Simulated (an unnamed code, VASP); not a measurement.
## One calculation of TiW3C4, two programs

INCAR

```
PREC = Accurate
ENCUT = 600
EDIFF = 1E-6
ISMEAR = 0
SIGMA = 0.1
LREAL = False
LASPH = True
NELM = 100
ALGO = Normal
ISIF = 3
LWAVE = False
LCHARG = False
GGA = PE
IBRION = 2
NSW = 90
EDIFFG = -0.04
```

The input KPOINTS:

```
regular mesh
0
Gamma
  4 4 4
```

File POSCAR:

```
TiW3C4
1.0
    4.8980255100      0.0000000000      0.0000000000
    0.0000000000      4.8980255100      0.0000000000
    0.0000000000      0.0000000000      4.8980255100
Ti W C
1 3 4
Direct
    0.5000000000      0.5000000000      0.5000000000
    0.5000000000      0.0000000000      0.0000000000
    0.0000000000      0.0000000000      0.5000000000
    0.0000000000      0.5000000000      0.0000000000
    0.0000000000      0.5000000000      0.5000000000
    0.5000000000      0.5000000000      0.0000000000
    0.0000000000      0.0000000000      0.0000000000
    0.5000000000      0.0000000000      0.5000000000
```

Input for the unnamed code:

```yaml
crystal:
  lattice:
    - [4.89802551, 0.0, 0.0]
    - [0.0, 4.89802551, 0.0]
    - [0.0, 0.0, 4.89802551]
  atoms:
    - { symbol: Ti, position: [0.5, 0.5, 0.5] }
    - { symbol: W, position: [0.5, 0.0, 0.0] }
    - { symbol: W, position: [0.0, 0.0, 0.5] }
    - { symbol: W, position: [0.0, 0.5, 0.0] }
    - { symbol: C, position: [0.0, 0.5, 0.5] }
    - { symbol: C, position: [0.5, 0.5, 0.0] }
    - { symbol: C, position: [0.0, 0.0, 0.0] }
    - { symbol: C, position: [0.5, 0.0, 0.5] }
basis:
  ecutwfc: 420
kpoints:
  mp_grid: { grid: [4, 4, 4] }
hamiltonian:
  xc: pbe
scf:
  occupations: { method: gaussian, width: 0.1 }
  lower_state_search: "off"
output:
  forces: true
  stress: true
  eigenvalues: true
relax:
  adjacent_minimum: "off"
  f_tol: 0.04
  max_steps: 70
  cell: { stress_tol: 0.4 }
```

Alike in both runs: task relaxation of cell and atoms; functional PBE; k mesh 4 × 4 × 4; occupations gaussian, width 0.1 eV; no spin polarisation.

|  | VASP | unnamed code |
| --- | --- | --- |
| version | VASP 6.6.1 | unnamed code |
| potentials or method | VASP PAW PBE potentials, release 64 (Ti_sv, W_sv, C), cutoff 600 eV | scalar-relativistic, plane waves, PAW |
| valence electrons in the cell | 70 | 70 |

|  | VASP | unnamed code | unnamed code less VASP |
| --- | --- | --- | --- |
| gap on the k mesh at the Fermi level, each at its own relaxed structure (eV) | none | none | - |
| relaxed volume (Å³/atom) | 10.35 | 10.35 | -0.001 |
| relaxed cell length with the largest relative difference (Å) | 4.359 | 4.359 | -0.0001 |

A gap of «none» marks a metal or a gap that the smearing closes.

Neither program's run includes spin-orbit coupling. Noted on VASP's run: the volume moved by over 15 %.

Time and hardware:

- unnamed code: 27 s of wall time on 1 thread of an Intel Xeon Platinum 8259CL (Skylake/Cascade Lake), started by `dft run input.yaml --threads 1 --pin off --max-ram 2560MiB --backend cpu --events-out ev --progress --plain --runs-dir out`.

Each time is that of a single run on a shared host, so it is rough. The unnamed code's time covers its whole relaxation, of 6 steps. The unnamed code was a development build.
